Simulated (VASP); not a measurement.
TiC, 4 atoms in the cell. It takes space group I4/mmm (No. 139, tetragonal). The conventional cell has a = 3.157 Å, b = 3.157 Å, c = 4.224 Å, α = 90.00°, β = 90.00°, γ = 90.00°. Ti (site symmetry 4/mmm) has 6 C at 2.11 to 2.23 Å within 2.8 Å. Within 2.8 Å of C (site symmetry 4/mmm) lie 6 Ti at 2.11 to 2.23 Å.  This cell differs from its parent crystal: biaxial strain in the a-b plane: +4.0 %, then relaxed in part.

```yaml
Program: VASP 6.6.1
Task: single point
Functional: PBEsol
Potentials_or_basis: VASP PAW PBE potentials, release 64 (Ti_sv, C)
Cutoff: 520 eV
k_mesh: 18 × 18 × 12
Occupations: gaussian, width 0.1 eV
Spin: no spin polarisation
Dipole_correction: no
Further_INCAR_settings: ALGO = Normal; EDIFF = 1e-06; NBANDS = 24
```

Potentials or basis: VASP PAW PBE potentials, release 64 (Ti_sv, C).

The run is started by

```console
$ cat potpaw_PBE.64/Ti_sv/POTCAR potpaw_PBE.64/C/POTCAR > POTCAR
$ mpirun -np 1 vasp_std > vasp.out
```

Hardware: 1 thread of AMD EPYC 9R45 96-Core Processor (Zen 5), with other jobs on the host.

**Question.** Estimate the wall time of this run.

**Answer.** Run time: 4.1 min on 1 thread of AMD EPYC 9R45 96-Core Processor (Zen 5), on a shared host, peak memory 0.38 GiB. Counts: scf iterations 18, k points 385.
